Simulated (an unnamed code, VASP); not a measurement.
**PbS in VASP and in the unnamed code**

POSCAR

```
PbS
1.0
    0.0000000000      2.9705683225      2.9705683225
    2.9705683225      0.0000000000      2.9705683225
    2.9705683225      2.9705683225      0.0000000000
Pb S
1 1
Direct
    0.0000000000      0.0000000000      0.0000000000
    0.5000000000      0.5000000000      0.5000000000
```

INCAR.step1

```
SYSTEM = PbS
PREC = Accurate
ENCUT = 520
EDIFF = 1E-5
ISMEAR = 0
SIGMA = 0.01
LREAL = .False.
LASPH = .True.
NELM = 100
ALGO = Normal
ISIF = 2
LWAVE = .True.
LCHARG = .False.
NBANDS = 17
GGA = PE
```

Contents of INCAR.step2:

```
SYSTEM = PbS
PREC = Accurate
ENCUT = 520
EDIFF = 1E-6
ISMEAR = 0
SIGMA = 0.01
LREAL = .False.
LASPH = .True.
NELM = 100
ALGO = Normal
ISIF = 2
LWAVE = .False.
LCHARG = .False.
GGA = PE
LHFCALC = .True.
HFSCREEN = 0.2079
PRECFOCK = Normal
NBANDS = 17
ISTART = 1
```

KPOINTS

```
Automatic mesh
0
Gamma
  4 4 4
  0 0 0
```

Input for the unnamed code:

```yaml
crystal:
  lattice:
    - [0.0, 2.9705683225, 2.9705683225]
    - [2.9705683225, 0.0, 2.9705683225]
    - [2.9705683225, 2.9705683225, 0.0]
  atoms:
    - { symbol: Pb, position: [0.0, 0.0, 0.0] }
    - { symbol: S, position: [0.5, 0.5, 0.5] }
kpoints:
  mp_grid: { grid: [4, 4, 4] }
hamiltonian:
  xc: hse06
scf:
  occupations: { method: fixed }
  n_extra_bands: 4
output:
  forces: true
  stress: true
  eigenvalues: true
  write_density: true
  write_potential: true
  elf: true
  volumetric_format: npy
```

Alike in both runs: task single point; functional HSE06; k mesh 4 × 4 × 4; no spin polarisation.

|  | VASP | unnamed code |
| --- | --- | --- |
| version | VASP 6.6.1 | unnamed code |
| potentials or method | VASP PAW PBE potentials, release 64 (Pb_d, S) | plane waves, PAW |
| plane-wave cutoff (eV) | 520 | 420 |
| occupations | gaussian, width 0.01 eV | fixed |
| valence electrons in the cell | 20 | 20 |

|  | VASP | unnamed code | unnamed code less VASP |
| --- | --- | --- | --- |
| gap on the k mesh at the Fermi level (eV) | 0.82 | 0.81 | -0.007 |
| pressure (GPa) | 0.8 | 0.9 | +0.11 |

The unnamed code's warnings: stress exchange threshold loose, stress scf threshold loose.

The k mesh is coarse, so the values compare programs but aren't converged. Spin-orbit coupling is off throughout.

Time and hardware:

|  | VASP | unnamed code |
| --- | --- | --- |
| wall time | not given | 5.5 s |
| run on | 1 core | 4 threads |
| processor | Intel Xeon Platinum 8259CL (Skylake/Cascade Lake) | Arm Neoverse V2 |
| launch command | `mpirun -np 1 vasp_std > vasp.out` | `dft run input.yaml --threads 4 --pin off --max-ram 3686MiB --backend cpu --events-out ev --progress --plain --runs-dir out` |

Each time is that of a single run on a shared host, so it is rough. A time includes anything else that the run computed. The unnamed code was a development build.
